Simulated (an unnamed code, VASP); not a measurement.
**One calculation of Cs, two programs**

```xyz
3
Lattice="8.5460 0.0000 0.0000 -4.2730 7.4011 0.0000 0.0000 0.0000 5.2387" Properties=species:S:1:pos:R:3 pbc="T T T"
Cs    0.0000    0.0000    0.0000
Cs    0.0000    4.9340    2.6193
Cs    4.2730    2.4670    2.6193
```

Alike in both runs: task relaxation of cell and atoms; functional PBE; k mesh 5 × 5 × 6; occupations fermi-dirac, width 0.1 eV; no spin polarisation.

|  | VASP | unnamed code |
| --- | --- | --- |
| version | VASP 6.6.1 | unnamed code |
| potentials or method | VASP PAW PBE potentials, release 64 (Cs_sv) | plane waves (420 eV) with PAW, scalar-relativistic |
| plane-wave cutoff (eV) | 600 | 420 |
| valence electrons in the cell | 27 | 27 |

```csv
,VASP,unnamed code,unnamed code less VASP
relaxed volume (Å³/atom),117.69,117.52,-0.174
relaxed length of the cell vector where the two differ most in proportion (Å),5.263,5.277,+0.0137
```

Spin-orbit coupling is off throughout.
